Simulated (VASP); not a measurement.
**Sb: single point with PBE**

The system is Sb.

```
CELL_PARAMETERS angstrom
0.00000 3.16124 3.16124
3.16124 0.00000 3.16124
3.16124 3.16124 0.00000
ATOMIC_POSITIONS crystal
Sb 0.50000 0.50000 0.50000
```

```
Program             : VASP 6.6.1
Task                : single point
Functional          : PBE
Potentials or basis : VASP PAW PBE potentials, release 64 (Sb)
Cutoff              : 400 eV
k mesh              : 10 × 10 × 10
Occupations         : gaussian, width 0.1 eV
Spin                : collinear spin
Starting moments    : [1.0] μB
```

```yaml
Pressure: -6.7 GPa
Net_moment: 0.00 μB per cell
Valence_electrons_inside_the_program's_atomic_spheres: Sb 2.20
```

Levels at points of the mesh, in eV from the Fermi level:
Spin up:
```csv
k point,band 1,band 2,band 3,band 4,band 5
"(0.00, 0.00, 0.00)",-9.04,1.29,1.29,1.29,4.58
"(0.50, 0.00, 0.00)",-8.36,-2.01,0.88,0.88,5.15
"(0.50, 0.50, 0.00)",-8.13,-1.72,0.07,0.07,4.31
```
Spin down:
| k point | band 1 | band 2 | band 3 | band 4 | band 5 | band 6 | band 7 |
| --- | --- | --- | --- | --- | --- | --- | --- |
| (0.00, 0.00, 0.00) | -9.04 | 1.29 | 1.29 | 1.29 | 4.58 | 7.86 | 7.86 |
| (0.50, 0.00, 0.00) | -8.36 | -2.01 | 0.88 | 0.88 | 5.15 | 7.48 | 7.48 |
| (0.50, 0.50, 0.00) | -8.13 | -1.72 | 0.07 | 0.07 | 4.31 | 5.06 | 11.36 |

Wall time 49 s on 1 thread of Intel(R) Xeon(R) Platinum 8259CL CPU @ 2.50GHz (Skylake/Cascade Lake), with other jobs on the host, peak memory 0.2 GiB.

Caveat: spin-orbit coupling is left out, which moves the levels of the heavy elements.
